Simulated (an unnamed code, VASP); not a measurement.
## Two plane-wave programs on WSe2

INCAR

```
PREC     = Accurate       # precision mode
ENCUT    = 520            # plane-wave cutoff, eV
EDIFF    = 1E-6           # SCF threshold, eV
ISMEAR   = 0              # smearing method
SIGMA    = 0.05           # smearing width, eV
LREAL    = False          # projectors in reciprocal space
LASPH    = True           # aspherical terms in the spheres
NELM     = 80             # most SCF steps
ALGO     = Normal         # electronic algorithm
ISIF     = 2              # what is computed and relaxed
LWAVE    = False          # write WAVECAR
LCHARG   = True           # write CHGCAR
LDIPOL   = True         
IDIPOL   = 3            
DIPOL    = 0.5 0.5 0.393
GGA      = PE             # functional
IVDW     = 12             # dispersion correction
LELF     = True           # ELF
LVHAR    = True         
LVACPOTAV= True         
NBANDS   = 35             # bands
```

File KPOINTS:

```
Automatic mesh
0
Gamma
  9 9 1
```

File POSCAR:

```
WSe2
1.0
    3.2854929709      0.0000000000      0.0000000000
   -1.6427464855      2.8453203767      0.0000000000
    0.0000000000      0.0000000000     24.2386466774
Se W
4 2
Direct
    0.3333333333      0.6666666667      0.1856539294
    0.3333333333      0.6666666667      0.3246601777
    0.5555555556      0.4444444444      0.4620440855
    0.5555555556      0.4444444444      0.6010503338
    0.6666666667      0.3333333333      0.2551570536
    0.2222222222      0.7777777778      0.5315472097
```

Input for the unnamed code:

```yaml
crystal:
  lattice:
    - [3.2854929709, 0.0, 0.0]
    - [-1.6427464855, 2.8453203767, 0.0]
    - [0.0, 0.0, 24.2386466774]
  atoms:
    - { symbol: Se, position: [0.3333333333, 0.6666666667, 0.1856539294] }
    - { symbol: W, position: [0.6666666667, 0.3333333333, 0.2551570536] }
    - { symbol: Se, position: [0.3333333333, 0.6666666667, 0.3246601777] }
    - { symbol: Se, position: [0.5555555556, 0.4444444444, 0.4620440855] }
    - { symbol: W, position: [0.2222222222, 0.7777777778, 0.5315472097] }
    - { symbol: Se, position: [0.5555555556, 0.4444444444, 0.6010503338] }
basis:
  ecutwfc: 420
kpoints:
  mp_grid: { grid: [9, 9, 1] }
hamiltonian:
  xc: pbe
  pseudopotentials: { kind: paw, paw: { folder: soft_1 } }
  dispersion: d3bj
scf:
  occupations: { method: gaussian, width: 0.05 }
output:
  forces: true
  eigenvalues: true
efield:
  axis: 3
  dipole_correction: true
  ramp_width: 0.04
```

Alike in both runs: task single point; functional PBE; dispersion D3(BJ); k mesh 9 × 9 × 1; occupations gaussian, width 0.05 eV; no spin polarisation.

```csv
,VASP,unnamed code
version,VASP 6.6.1,unnamed code
potentials or method,"VASP PAW PBE potentials, release 64 (Se, W_sv)","scalar-relativistic, plane waves, PAW"
plane-wave cutoff (eV),520,420
valence electrons in the cell,52,92
```

VASP gave:

- gap on the k mesh at the Fermi level (eV): 1.50
- least direct gap on the mesh (eV): 1.64
- rms of the force components (eV/Å): 0.031

Question: What did the unnamed code give for the same quantities?

Answer: gap on the k mesh at the Fermi level (eV): 1.50; least direct gap on the mesh (eV): 1.64; rms of the force components (eV/Å): 0.021.

VASP's potentials hold 52 valence electrons a cell and the unnamed code's 92, so a difference there can come from the potentials and not from the codes.

Spin-orbit coupling is off throughout.

Cost of the runs:

- unnamed code: 37 s of wall time on 2 threads of an Arm Neoverse N1, started by `dft run input.yaml --threads 2 --pin off --max-ram 6144MiB --backend cpu --events-out ev --progress --plain --runs-dir out`.

Each run was timed once on a host shared with other jobs, which can slow it. A run may also have computed things that aren't shown. The unnamed code was a development build. These times show the scale of the cost.
